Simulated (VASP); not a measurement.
Set up this calculation in VASP 6.6.1, as the native input.

```
Task                   : single point
Functional             : PBEsol
Potentials or basis    : VASP PAW PBE potentials, release 64 (Hf_pv, N)
Cutoff                 : 520 eV
k mesh                 : 8 × 8 × 14
Occupations            : gaussian, width 0.15 eV
Spin                   : no spin polarisation
Dipole correction      : no
Further INCAR settings : ALGO = Normal; EDIFF = 1e-06; NBANDS = 34
```

The structure of Hf2N lies in POSCAR:

```
Hf2N
1.0
    5.2953100724      0.0000000000      0.0000000000
    0.0000000000      5.2953100724      0.0000000000
    0.0000000000      0.0000000000      3.2272187857
Hf N
4 2
Direct
    0.2954631013      0.2954631013      0.0000000000
    0.7045368987      0.7045368987      0.0000000000
    0.7954631013      0.2045368987      0.5000000000
    0.2045368987      0.7954631013      0.5000000000
    0.0000000000      0.0000000000      0.0000000000
    0.5000000000      0.5000000000      0.5000000000
```

These files were run (other wordings do the same):

INCAR

```
SYSTEM = Hf2N
ALGO = Normal ; EDIFF = 1E-6
ENCUT = 520 ; GGA = PS
ISIF = 2 ; ISMEAR = 0
LASPH = .True. ; LCHARG = .False.
LREAL = .False. ; LWAVE = .False.
NBANDS = 34 ; NELM = 80
PREC = Accurate ; SIGMA = 0.15
```

KPOINTS

```
k-points
0
Gamma
  8 8 14
  0 0 0
```

Potentials or basis: VASP PAW PBE potentials, release 64 (Hf_pv, N).

Run with:

```console
$ cat potpaw_PBE.64/Hf_pv/POTCAR potpaw_PBE.64/N/POTCAR > POTCAR
$ mpirun -np 1 vasp_std > vasp.out
```

It gave:

```json
{
 "Pressure": "-1.0 GPa",
 "Largest force": "0.006 eV/Å",
 "Band gap on the k mesh": "zero (bands 25 and 26 overlap by 2.70 eV)"
}
```

Caveat: the PAW data sets were made with another functional, which shifts forces and pressure a little; spin-orbit coupling is left out, which moves the levels of the heavy elements.

Run time: 5.4 min on 1 thread of Intel Xeon 8481C, on a shared host, peak memory 0.39 GiB.
